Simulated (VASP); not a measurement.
Here is a VASP 6.6.1 calculation.

File INCAR:

```
SYSTEM = BN
PREC = Accurate
ENCUT = 520
EDIFF = 1E-6
ISMEAR = 0
SIGMA = 0.02
LREAL = .False.
LASPH = .True.
NELM = 120
ALGO = Normal
ISIF = 2
LWAVE = .False.
LCHARG = .True.
LDIPOL = .True.
IDIPOL = 3
DIPOL = 0.5 0.5 0.500
LELF = .True.
LVHAR = .True.
LVACPOTAV = .True.
NBANDS = 11
GGA_COMPAT = .False.
NELMDL = -8
```

Contents of KPOINTS:

```
Automatic mesh
0
Gamma
  12 12 1
  0 0 0
```

Contents of POSCAR:

```
BN
1.0
    2.3010000000      0.0000000000      0.0000000000
   -1.1505000000      1.9927244541      0.0000000000
    0.0000000000      0.0000000000     28.0000000000
B N
1 1
Direct
    0.3333333333      0.6666666667      0.5025535714
    0.6666666667      0.3333333333      0.4974464286
```

Potentials or basis: VASP PAW LDA potentials, release 64 (B, N).

Command:

```sh
$ cat potpaw_LDA.64/B/POTCAR potpaw_LDA.64/N/POTCAR > POTCAR
$ mpirun -np 1 vasp_std > vasp.out
```

Q: What does it give for the largest force?

A: 1.704 eV/Å.

Q: Predict the band gap on the k mesh.

A: 3.95 eV, indirect (least direct gap 4.75 eV).

Forces in eV/Å, atoms in the order of the input:
```
B    0.000  0.000 -1.704
N    0.000  0.000  1.704
```

Run time: the LDA single point behind this (2 atoms in its input) took 33 s of wall time on one MPI rank of Intel Xeon Platinum 8375C (Ice Lake). The host was shared, so the time is rough.
